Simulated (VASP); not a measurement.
# Si (a cell with a defect) in VASP: settings compared

Si (a cell with a defect) is run at these levels: PBEsol, HSE06; tasks: single point.

All numbers are computed with VASP 6.6.1; they aren't measurements. Logs are shortened: lines on timing, memory, paths and dates and some standing lists are left out, and cuts for length are marked.

### Step 1. The cell of the first run

The cell holds a defect, 63 atoms: a = 10.866 Å, b = 10.866 Å, c = 10.866 Å, α = 90.00°, β = 90.00°, γ = 90.00°.

### Step 2. Single point, PBEsol

The input, INCAR:

```
PREC = Accurate ; ENCUT = 400
EDIFF = 1E-6 ; ISMEAR = -1
SIGMA = 0.05 ; LREAL = Auto
LASPH = True ; NELM = 120
ALGO = Normal ; ISIF = 2
LWAVE = False ; LCHARG = True
GGA = PS ; LELF = True
LVHAR = True ; NELECT = 254.0
ISYM = -1 ; NBANDS = 163
GGA_COMPAT = False
```

The input, KPOINTS:

```
explicit points
1
Reciprocal
  0.25000000   0.25000000   0.25000000 1
```

The input, POSCAR:

```
Si
1.0
   10.8655790000      0.0000000000      0.0000000000
    0.0000000000     10.8655790000      0.0000000000
    0.0000000000      0.0000000000     10.8655790000
Si
63
Direct
    0.9998660000      0.0001320000      0.0000240000
    0.9968780000      0.0027230000      0.5005010000
    0.9993010000      0.5022150000      0.9998720000
    0.9998810000      0.4990570000      0.5000660000
    0.5004170000      0.0024780000      0.9977250000
    0.4995960000      0.9987790000      0.4998550000
    0.4998600000      0.4989920000      0.0000990000
    0.1234970000      0.1287880000      0.1235940000
    0.1273260000      0.1271050000      0.6237530000
    0.1265130000      0.6239470000      0.1261580000
    0.1302300000      0.6249420000      0.6211130000
    0.6230320000      0.1283220000      0.1281080000
    0.6287260000      0.1178610000      0.6291130000
    0.6208390000      0.6249710000      0.1305360000
    0.6023100000      0.6005920000      0.5997530000
    0.2518560000      0.2543990000      0.0002380000
    0.2564850000      0.2533310000      0.5007590000
    0.2499750000      0.7485520000      0.9970610000
    0.2519900000      0.7504100000      0.4922490000
    0.7489450000      0.2514670000      0.0015730000
    0.7428030000      0.2524480000      0.5041990000
    0.7482950000      0.7469530000      0.0019320000
    0.7417100000      0.7433310000      0.5052320000
    0.3752450000      0.3780690000      0.1305950000
    0.4116890000      0.3812060000      0.5908080000
    0.3740220000      0.8762680000      0.1221450000
    0.3751050000      0.8719320000      0.6243150000
    0.8677070000      0.3782180000      0.1323440000
    0.8735210000      0.3759140000      0.6274260000
    0.8731340000      0.8751410000      0.1249450000
    0.8745580000      0.8703180000      0.6232680000
    0.2472170000      0.0003820000      0.2470250000
    0.2513000000      0.0002040000      0.7488510000
    0.2569900000      0.5101560000      0.2572520000
    0.2680450000      0.4981250000      0.7320910000
    0.7483620000      0.0007040000      0.2510470000
    0.7533390000      0.9932750000      0.7537110000
    0.7318970000      0.4988970000      0.2688390000
    0.7434880000      0.5059960000      0.7431490000
    0.3735150000      0.1232500000      0.3733150000
    0.3750070000      0.1294460000      0.8722840000
    0.3928410000      0.6147140000      0.3940290000
    0.3780150000      0.6244290000      0.8705930000
    0.8713470000      0.1298990000      0.3752640000
    0.8752890000      0.1258090000      0.8758640000
    0.8712790000      0.6250580000      0.3776990000
    0.8725270000      0.6229140000      0.8729040000
    0.9995000000      0.2541470000      0.2516700000
    0.0016710000      0.2509740000      0.7497780000
    0.9975260000      0.7488340000      0.2493810000
    0.0018360000      0.7467350000      0.7487930000
    0.5017700000      0.2553100000      0.2591390000
    0.5032240000      0.2519160000      0.7430580000
    0.4920790000      0.7497540000      0.2530250000
    0.5056480000      0.7418790000      0.7402550000
    0.1296150000      0.3780740000      0.3748230000
    0.1318520000      0.3781510000      0.8686280000
    0.1216370000      0.8770460000      0.3738860000
    0.1249160000      0.8749440000      0.8734660000
    0.5907170000      0.3847690000      0.4164940000
    0.6267320000      0.3762980000      0.8728870000
    0.6242260000      0.8723440000      0.3750800000
    0.6225160000      0.8699270000      0.8742210000
```

Potentials or basis: VASP PAW PBE potentials, release 64 (Si).

The run is started by

```sh
> cat potpaw_PBE.64/Si/POTCAR > POTCAR
> mpirun -np 1 vasp_std > vasp.out
```

OUTCAR:

```text
PREC = Accurate
   ENCUT = 400
   EDIFF = 1E-6
   ISMEAR = -1
   LREAL = Auto
   LASPH = True
   NELM = 120
   ISIF = 2
   GGA = PS
   NELECT = 254.0
   ISYM = -1

 ion  position               nearest neighbor table
   1  1.000  0.000  0.000-  45 2.35   8 2.36  30 2.36  59 2.36
   2  0.997  0.003  0.501-  58 2.37  31 2.37  44 2.37   9 2.37
   3  0.999  0.502  1.000-  47 2.35  10 2.35  57 2.43  28 2.44
   4  1.000  0.499  0.500-  56 2.36  29 2.36  46 2.37  11 2.37
   5  0.500  0.002  0.998-  26 2.37  41 2.37  63 2.37  12 2.38
   6  0.500  0.999  0.500-  27 2.36  62 2.36  40 2.37  13 2.37
[... 33 lines left out ...]
  40  0.374  0.123  0.373-  17 2.35  52 2.35  32 2.36   6 2.37
  41  0.375  0.129  0.872-  16 2.36  33 2.36   5 2.37  53 2.38
  42  0.393  0.615  0.394-  19 2.38  54 2.38  34 2.38
  43  0.378  0.624  0.871-  55 2.36  35 2.36   7 2.36  18 2.38
  44  0.871  0.130  0.375-  48 2.36  36 2.36   2 2.37  21 2.38
  45  0.875  0.126  0.876-   1 2.35  37 2.36  49 2.37  20 2.37
  46  0.871  0.625  0.378-  23 2.36  38 2.36   4 2.37  50 2.37
  47  0.873  0.623  0.873-   3 2.35  39 2.36  51 2.37  22 2.37
  48  0.999  0.254  0.252-  28 2.36  44 2.36  56 2.37   8 2.37
[... 9 lines left out ...]
  58  0.122  0.877  0.374-  19 2.36  32 2.36  50 2.36   2 2.37
  59  0.125  0.875  0.873-  18 2.35  51 2.36  33 2.36   1 2.36
  60  0.591  0.385  0.416-  21 2.39  52 2.42  38 2.54  25 2.72  15 3.08
  61  0.627  0.376  0.873-  20 2.36  39 2.36   7 2.36  53 2.37
  62  0.624  0.872  0.375-   6 2.36  36 2.36  23 2.37  54 2.37
  63  0.623  0.870  0.874-  37 2.35  22 2.36   5 2.37  55 2.38

IMPORTANT INFORMATION: All symmetrisations will be switched off!
NOSYMM: (Re-)initialisation of all symmetry stuff for point group C_1.

----------------------------------------------------------------------------------------

                                     Primitive cell

  volume of cell :    1282.7990

  direct lattice vectors                    reciprocal lattice vectors
    10.865579000  0.000000000  0.000000000     0.092033752  0.000000000  0.000000000
     0.000000000 10.865579000  0.000000000     0.000000000  0.092033752  0.000000000
     0.000000000  0.000000000 10.865579000     0.000000000  0.000000000  0.092033752

  length of vectors
    10.865579000 10.865579000 10.865579000     0.092033752  0.092033752  0.092033752

  position of ions in fractional coordinates (direct lattice)
     0.999866000  0.000132000  0.000024000
     0.996878000  0.002723000  0.500501000
     0.999301000  0.502215000  0.999872000
     0.999881000  0.499057000  0.500066000
     0.500417000  0.002478000  0.997725000
     0.499596000  0.998779000  0.499855000
[... 55 lines left out ...]
     0.624226000  0.872344000  0.375080000
     0.622516000  0.869927000  0.874221000

  ion indices of the primitive-cell ions
   primitive index   ion index
                 1           1
                 2           2
                 3           3
                 4           4
                 5           5
                 6           6
[... 55 lines left out ...]
                62          62
                63          63

----------------------------------------------------------------------------------------

 KPOINTS: explicit points

Read explicit list of k-points.

 Found      1 k-points:

 Following reciprocal coordinates:
            Coordinates               Weight
  0.250000  0.250000  0.250000      1.000000
   k-points           NKPTS =      1   k-points in BZ     NKDIM =      1   number of bands    NBANDS=    163
   number of dos      NEDOS =    301   number of ions     NIONS =     63
   total plane-waves  NPLWV = 373248
   dimension x,y,z NGX =    72 NGY =   72 NGZ =   72
   dimension x,y,z NGXF=   144 NGYF=  144 NGZF=  144
   ions per type =              63
   NGX,Y,Z   is equivalent  to a cutoff of  11.02, 11.02, 11.02 a.u.
   NGXF,Y,Z  is equivalent  to a cutoff of  22.03, 22.03, 22.03 a.u.
 SYSTEM =  unknown system
   PREC   = accura    normal or accurate (medium, high low for compatibility)
   ISTART =      0    job   : 0-new  1-cont  2-samecut
   ICHARG =      2    charge: 1-file 2-atom 10-const
   ISPIN  =      1    spin polarized calculation?
   LNONCOLLINEAR =      F non collinear calculations
   LSORBIT =      F    spin-orbit coupling
   LASPH  =      T    aspherical Exc in radial PAW
   ENCUT  =  400.0 eV  29.40 Ry    5.42 a.u.  17.72 17.72 17.72*2*pi/ulx,y,z
   NELM   =    120;   NELMIN=  2; NELMDL= -5     # of ELM steps
   EDIFF  = 0.1E-05   stopping-criterion for ELM
   LREAL  =      T    real-space projection
   EDIFFG = 0.1E-04   stopping-criterion for IOM
   NSW    =      0    number of steps for IOM
   IBRION =     -1    ionic relax: 0-MD 1-quasi-New 2-CG
   NFREE  =      0    steps in history (QN), initial steepest desc. (CG)
   ISIF   =      2    stress and relaxation
   ISYM   =     -1    0-nonsym 1-usesym 2-fastsym
   POTIM  = 0.5000    time-step for ionic-motion
   TEBEG  =    0.0;   TEEND  =   0.0 temperature during run
   PSTRESS=    0.0 pullay stress
   NELECT =     254.0000    total number of electrons
   NUPDOWN=      -1.0000    fix difference up-down
   EMIN   =  10.00;   EMAX   =-10.00  energy-range for DOS
   EFERMI =   0.00;   METHOD = LEGACY
   ISMEAR =    -1;   SIGMA  =   0.05  broadening in eV -4-tet -1-fermi 0-gaus
   EFERMI_NEDOS =   21; number of points for ismear=-14 and -15
   IALGO  =     38    algorithm
   IMIX   =      4    mixing-type and parameters
     AMIX     =   0.40;   BMIX     =  1.00
     AMIX_MAG =   1.60;   BMIX_MAG =  1.00
  volume/ion in A,a.u.               =      20.36       137.41
  Fermi-wavevector in a.u.,A,eV,Ry     =   0.954186  1.803151 12.387718  0.910472
  Thomas-Fermi vector in A             =   2.082910
   LORBIT       =      0    0 simple, 1 ext, 2 COOP (PROOUT), +10 PAW based schemes
   GGA     = PS    functional components
   LHFCALC =     F    Hartree Fock is set to
   AEXX    =    0.0000 exact exchange contribution
   IVDW    =     0    specifies the selected vdW correction
   LEPSILON=     F    determine dielectric tensor
   LRPA    =     F    only Hartree local field effects (RPA)
 non-spin polarized calculation
  energy-cutoff  :      400.00
  volume of cell :     1282.80
 maximum number of plane-waves:     23294
 NGX is ok and might be reduce to    70

 number of electron     253.9999992 magnetization

 Free energy of the ion-electron system (eV)
  ---------------------------------------------------
  ext. energy  EPLUGINS =         0.00000000
  ---------------------------------------------------
  free energy    TOTEN  =      -346.81582548 eV

  energy without entropy =     -346.79108285  energy(sigma->0) =     -346.80345417

 E-fermi :   6.0292     XC(G=0):  -9.5393

 val. band max:        5.8476390153   @ k =   0.2500   0.2500   0.2500
 cond. band min:       6.2147742462   @ k =   0.2500   0.2500   0.2500
 fundamental gap:      0.3671352309
 Fermi energy:         6.0292328121

 k-point     1 :       0.2500    0.2500    0.2500
  band No.  band energies     occupation
      1      -6.0683      2.00000
      2      -5.5478      2.00000
      3      -5.5342      2.00000
      4      -5.4969      2.00000
      5      -5.0345      2.00000
      6      -5.0246      2.00000
[... 131 lines left out ...]
    138       7.4251      0.00000
    139       7.4691      0.00000
 [bands above 139 left out]

------------------------ aborting loop because EDIFF is reached ----------------------------------------

  FORCE on cell =-STRESS in cart. coord.  units (eV):
  Direction    XX          YY          ZZ          XY          YZ          ZX
  --------------------------------------------------------------------------------------
  -------------------------------------------------------------------------------------
  Total        2.5394743     11.0725775      1.8243832     -9.8019129    -10.3119027      0.2397793
  in kB        3.1717269     13.8293156      2.2785996    -12.2422938    -12.8792557      0.2994771
  external PRESSURE =       6.4265474 kB  Pullay stress =       0.0000000 kB

 VOLUME and BASIS-vectors are now :
 -----------------------------------------------------------------------------
  energy-cutoff  :      400.00
  volume of cell :     1282.80
      direct lattice vectors                 reciprocal lattice vectors
    10.865579000  0.000000000  0.000000000     0.092033752  0.000000000  0.000000000
     0.000000000 10.865579000  0.000000000     0.000000000  0.092033752  0.000000000
     0.000000000  0.000000000 10.865579000     0.000000000  0.000000000  0.092033752

 POSITION                                       TOTAL-FORCE (eV/Angst)
 -----------------------------------------------------------------------------------
     10.86412      0.00143      0.00026        -0.001321     -0.002496     -0.000667
     10.83166      0.02959      5.43823         0.006070     -0.003344     -0.000694
     10.85798      5.45686     10.86419         0.004694     -0.028839      0.003584
     10.86429      5.42254      5.43351        -0.004818     -0.001308     -0.000517
      5.43732      0.02692     10.84086         0.008526     -0.002311      0.001627
      5.42840     10.85231      5.43121         0.003294      0.005987     -0.001233
[... 55 lines left out ...]
      6.78258      9.47852      4.07546         0.005269      0.002634      0.003716
      6.76400      9.45226      9.49892        -0.005857     -0.003352     -0.001304
 -----------------------------------------------------------------------------------
    total drift:                                0.000473     -0.004345     -0.005011

  FREE ENERGIE OF THE ION-ELECTRON SYSTEM (eV)
  ---------------------------------------------------
  free  energy   TOTEN  =      -346.8158254816 eV

  energy  without entropy=     -346.7910828492  energy(sigma->0) =     -346.80345417
```

Wall time 5.3 min (1 thread of Intel Xeon 8259CL, shared host); peak memory 0.74 GiB.

Results:

```yaml
Free_energy: -346.8158 eV
Largest_force: 0.052 eV/Å
```

Forces in eV/Å, atoms in the order of the input:
```
Si  -0.001 -0.002 -0.001
Si   0.006 -0.003 -0.001
Si   0.005 -0.029  0.004
Si  -0.005 -0.001 -0.001
Si   0.009 -0.002  0.002
Si   0.003  0.006 -0.001
Si   0.005  0.000 -0.001
Si   0.001  0.008  0.003
Si  -0.003  0.005 -0.007
Si  -0.007  0.006 -0.002
Si  -0.008 -0.007  0.004
Si  -0.009  0.001  0.003
Si   0.005  0.004 -0.005
Si   0.010 -0.008 -0.011
Si  -0.007  0.000 -0.010
Si  -0.003  0.006  0.002
Si   0.001  0.007  0.002
Si   0.004 -0.014  0.002
Si   0.007 -0.019  0.017
Si   0.002  0.001 -0.002
Si   0.003  0.009 -0.006
Si  -0.004 -0.004 -0.005
Si  -0.003 -0.010  0.007
Si   0.002  0.002  0.000
Si  -0.008  0.017  0.023
Si  -0.004  0.000  0.001
Si   0.002 -0.001  0.002
Si  -0.008  0.039 -0.008
Si  -0.007  0.008 -0.002
Si   0.003 -0.003 -0.002
Si  -0.006 -0.001 -0.011
Si  -0.002  0.002  0.002
Si  -0.003  0.001 -0.003
Si   0.003 -0.017  0.003
Si  -0.005 -0.023  0.001
Si  -0.001  0.002 -0.001
Si  -0.005  0.007  0.002
Si   0.006 -0.044  0.001
Si  -0.006 -0.004 -0.004
Si   0.001  0.000  0.003
Si   0.009  0.003 -0.005
Si   0.011  0.012 -0.003
Si   0.000 -0.001  0.006
Si  -0.005 -0.003  0.018
Si  -0.008  0.010 -0.008
Si   0.006 -0.006  0.002
Si  -0.003 -0.008 -0.001
Si   0.001  0.008  0.002
Si  -0.002  0.003  0.003
Si   0.001 -0.008  0.011
Si  -0.002 -0.006 -0.004
Si   0.006  0.014  0.002
Si  -0.007  0.003  0.010
Si   0.009 -0.013  0.003
Si   0.009 -0.005  0.004
Si  -0.002  0.004  0.005
Si  -0.002  0.026 -0.010
Si   0.001 -0.008  0.000
Si  -0.003 -0.001  0.003
Si   0.005  0.034 -0.039
Si   0.006  0.007 -0.002
Si   0.005  0.003  0.004
Si  -0.006 -0.003 -0.001
```

Caveat: the cell carries a net charge on a neutralising background, which shifts energy and pressure; the cell is charged against a uniform background, so pressure and absolute levels hang on convention; the PAW data sets were made with another functional, which shifts forces and pressure a little.

### Step 3. Single point, HSE06

POSCAR is that of step 2.

The input, INCAR.step1:

```
SYSTEM = Si
  PREC = Accurate
  ENCUT = 400
  EDIFF = 1E-5
  ISMEAR = -1
  SIGMA = 0.05
  LREAL = Auto
  LASPH = .True.
  NELM = 120
  ALGO = Normal
  ISIF = 2
  LWAVE = .True.
  LCHARG = .False.
  GGA = PE
  NELECT = 254.0
  ISYM = -1
  NBANDS = 163
  GGA_COMPAT = .False.
```

The input, INCAR.step2:

```
SYSTEM = Si
  PREC = Accurate
  ENCUT = 400
  EDIFF = 1E-6
  ISMEAR = -1
  SIGMA = 0.05
  LREAL = Auto
  LASPH = .True.
  NELM = 120
  ALGO = Normal
  ISIF = 2
  LWAVE = .False.
  LCHARG = .False.
  GGA = PE
  LHFCALC = .True.
  HFSCREEN = 0.2079
  PRECFOCK = Fast
  ISTART = 1
  NELECT = 254.0
  ISYM = -1
  NBANDS = 163
  GGA_COMPAT = .False.
```

KPOINTS is that of step 2.

Potentials or basis: VASP PAW PBE potentials, release 64 (Si).

The run is started by

```sh
> cat potpaw_PBE.64/Si/POTCAR > POTCAR
> cp INCAR.step1 INCAR
> mpirun -np 1 vasp_std > vasp.out
> cp INCAR.step2 INCAR
> mpirun -np 1 vasp_std > vasp.out
```

It took 24 min on 1 thread of Intel Xeon 8259CL, shared host; peak memory 1 GiB.

It converged, with:

```yaml
Free_energy: -379.6405 eV
Largest_force: 0.391 eV/Å
```

Forces in eV/Å, atoms in the order of the input:
```
Si  -0.010 -0.015 -0.009
Si   0.018 -0.018 -0.040
Si   0.003 -0.009  0.001
Si  -0.003 -0.004  0.002
Si  -0.040 -0.015  0.011
Si   0.008 -0.027  0.001
Si   0.010 -0.001 -0.001
Si   0.010  0.012  0.012
Si   0.003  0.015  0.036
Si  -0.007  0.047  0.000
Si  -0.012  0.016 -0.021
Si   0.044  0.007  0.009
Si  -0.010  0.049 -0.019
Si  -0.015  0.016 -0.013
Si   0.239  0.233  0.203
Si  -0.012 -0.024 -0.001
Si  -0.011 -0.034 -0.102
Si  -0.008 -0.018 -0.011
Si   0.017 -0.059  0.039
Si  -0.004 -0.013 -0.012
Si   0.014 -0.017  0.040
Si  -0.002 -0.015 -0.012
Si   0.015 -0.015 -0.052
Si   0.006  0.016 -0.011
Si  -0.033 -0.213  0.033
Si  -0.006  0.001  0.025
Si   0.001  0.032 -0.010
Si   0.001 -0.033 -0.004
Si  -0.003  0.020 -0.009
Si   0.014  0.014  0.007
Si  -0.012  0.014  0.037
Si  -0.007  0.000 -0.002
Si  -0.015 -0.015 -0.007
Si  -0.026 -0.057 -0.024
Si  -0.021  0.114  0.006
Si  -0.005 -0.013 -0.009
Si  -0.037  0.040 -0.030
Si   0.012  0.095 -0.013
Si   0.017 -0.037  0.019
Si   0.006  0.009  0.011
Si   0.021  0.010 -0.017
Si  -0.158  0.149 -0.166
Si   0.026  0.010  0.007
Si  -0.015  0.004  0.028
Si   0.017  0.005  0.016
Si   0.005  0.006  0.030
Si   0.003  0.041  0.004
Si  -0.003 -0.017 -0.005
Si  -0.014 -0.009 -0.003
Si  -0.014 -0.012  0.002
Si  -0.009 -0.014 -0.002
Si  -0.118 -0.036 -0.018
Si   0.037 -0.026  0.020
Si   0.032 -0.050  0.009
Si  -0.064 -0.007  0.023
Si  -0.012  0.014  0.011
Si   0.005 -0.046 -0.001
Si   0.026 -0.011  0.000
Si   0.008  0.015  0.013
Si   0.033 -0.186 -0.042
Si   0.000  0.017  0.006
Si  -0.004  0.034  0.005
Si   0.055  0.011 -0.005
```

Levels at points of the mesh, in eV from the Fermi level:
| k point | band 125 | band 126 | band 127 | band 128 | band 129 | band 130 |
| --- | --- | --- | --- | --- | --- | --- |
| (0.25, 0.25, 0.25) | -1.10 | -0.84 | -0.40 | 0.40 | 0.69 | 0.81 |

Caveat: the cell carries a net charge on a neutralising background, which shifts energy and pressure; the cell is charged against a uniform background, so pressure and absolute levels hang on convention; the PAW data sets were made with another functional, which shifts forces and pressure a little.

[end of part 1 of 2]
